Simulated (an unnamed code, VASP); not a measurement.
# SiO2: VASP beside the unnamed code

File INCAR:

```
PREC = Accurate
ENCUT = 600
EDIFF = 1E-6
ISMEAR = 0
SIGMA = 0.02
LREAL = F
LASPH = T
NELM = 60
ALGO = Normal
ISIF = 3
LWAVE = F
LCHARG = F
GGA = PE
IVDW = 12
IBRION = 2
NSW = 100
EDIFFG = -0.005
```

The input KPOINTS:

```
Automatic mesh
0
Gamma
  6 6 4
```

The input POSCAR:

```
SiO2
1.0
    4.9135119915      0.0000000000      0.0000000000
   -2.4567559957      4.2552262065      0.0000000000
    0.0000000000      0.0000000000      5.4192203208
Si O
3 6
Direct
    0.4660032066      0.0000000000      0.6666666667
    0.0000000000      0.4660032066      0.3333333333
    0.5339967934      0.5339967934      0.0000000000
    0.2741059659      0.4100049914      0.2203543433
    0.5899950086     -0.1358990255      0.8870210100
    1.1358990255      0.7258940341      0.5536876767
    0.4100049914      0.2741059659      0.7796456567
   -0.1358990255      0.5899950086      0.1129789900
    0.7258940341      1.1358990255      0.4463123233
```

Input for the unnamed code:

```yaml
crystal:
  lattice:
    - [4.9135119733, 0.0, 0.0]
    - [-2.4567559866, 4.2552261907, 0.0]
    - [0.0, 0.0, 5.4192203137]
  atoms:
    - { symbol: Si, position: [0.4660032049, 0.0, 0.6666666667] }
    - { symbol: Si, position: [0.0, 0.4660032049, 0.3333333333] }
    - { symbol: Si, position: [0.5339967951, 0.5339967951, 0.0] }
    - { symbol: O, position: [0.2741059695, 0.4100049908, 0.2203543464] }
    - { symbol: O, position: [0.5899950092, -0.1358990213, 0.887021013] }
    - { symbol: O, position: [1.1358990213, 0.7258940305, 0.5536876797] }
    - { symbol: O, position: [0.4100049908, 0.2741059695, 0.7796456536] }
    - { symbol: O, position: [-0.1358990213, 0.5899950092, 0.112978987] }
    - { symbol: O, position: [0.7258940305, 1.1358990213, 0.4463123203] }
basis:
  ecutwfc: 420
kpoints:
  mp_grid: { grid: [6, 6, 4] }
hamiltonian:
  xc: pbe
  dispersion: d3bj
scf:
  occupations: { method: gaussian, width: 0.02 }
output:
  forces: true
  stress: true
  eigenvalues: true
  write_density: true
  write_potential: true
  elf: true
  volumetric_format: npy
relax:
  adjacent_minimum: "off"
  f_tol: 0.005
  max_steps: 80
  cell: { stress_tol: 0.05 }
```

Alike in both runs: task relaxation of cell and atoms; functional PBE; dispersion D3(BJ); k mesh 6 × 6 × 4; occupations gaussian, width 0.02 eV; no spin polarisation.

|  | VASP | unnamed code |
| --- | --- | --- |
| version | VASP 6.6.1 | unnamed code |
| potentials or method | VASP PAW PBE potentials, release 64 (Si, O), cutoff 600 eV | scalar-relativistic, plane waves, PAW |
| valence electrons in the cell | 48 | 48 |

|  | VASP | unnamed code | unnamed code less VASP |
| --- | --- | --- | --- |
| gap on the k mesh at the Fermi level, each at its own relaxed structure (eV) | 5.84 | 5.83 | -0.010 |
| relaxed volume (Å³/atom) | 12.59 | 12.61 | +0.015 |
| relaxed cell length with the largest relative difference (Å) | 4.913 | 4.915 | +0.0021 |

Run times:

- unnamed code: 21 s of wall time on 2 threads of an Arm Neoverse V1, started by `dft run input.yaml --threads 2 --pin off --max-ram 5120MiB --backend cpu --events-out ev --progress --plain --runs-dir out`.

Each time is that of a single run on a shared host, so it is rough. The unnamed code's time covers its whole relaxation, of 4 steps. The unnamed code was a development build. These times show the scale of the cost.
